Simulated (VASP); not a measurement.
A run of VASP 6.6.1:

Contents of INCAR:

```
SYSTEM = SiO2
PREC     = Accurate       ! precision mode
ENCUT    = 600            ! plane-wave cutoff, eV
EDIFF    = 1E-6           ! SCF threshold, eV
ISMEAR   = 0              ! smearing method
SIGMA    = 0.05           ! smearing width, eV
LREAL    = .FALSE.        ! projectors in reciprocal space
LASPH    = .TRUE.         ! aspherical terms in the spheres
NELM     = 120            ! most SCF steps
ALGO     = Normal         ! electronic algorithm
ISIF     = 2              ! what is computed and relaxed
LWAVE    = .FALSE.        ! write WAVECAR
LCHARG   = .TRUE.         ! write CHGCAR
GGA      = PE             ! functional
LELF     = .TRUE.         ! ELF
LVHAR    = .TRUE.       
NBANDS   = 34             ! bands
GGA_COMPAT= .FALSE.
```

File KPOINTS:

```
regular mesh
0
G
  6 6 4
  0 0 0
```

POSCAR

```
SiO2
1.0
    5.0201408610      0.0000000000      0.0000000000
   -2.5100704305      4.7279818489      0.0000000000
    0.0000000000      0.0000000000      5.5089608471
Si O
3 6
Direct
    0.4765148385      0.0000000000      0.3333333333
    1.0000000000      0.4765148385      0.6666666667
    0.5234851615      0.5234851615      0.0000000000
    0.4144616106      0.2557761119      0.2054400650
    0.7442238881      0.1586854988      0.5387733983
    0.8413145012      0.5855383894      0.8721067316
    0.2557761119      0.4144616106      0.7945599350
    0.1586854988      0.7442238881      0.4612266017
    0.5855383894      0.8413145012      0.1278932684
```

Potentials or basis: VASP PAW PBE potentials, release 64 (Si, O).

Command:

```sh
$ cat potpaw_PBE.64/Si/POTCAR potpaw_PBE.64/O/POTCAR > POTCAR
$ mpirun -np 1 vasp_std > vasp.out
```

Hardware: 1 thread of Oxide Virtual Turin-like Processor, with other jobs on the host.

Task: Estimate the wall time of this run.

Result: It took 5 min on 1 thread of Oxide Virtual Turin-like Processor (shared host), peak memory 0.35 GiB. Counts: scf iterations 15, k points 47.
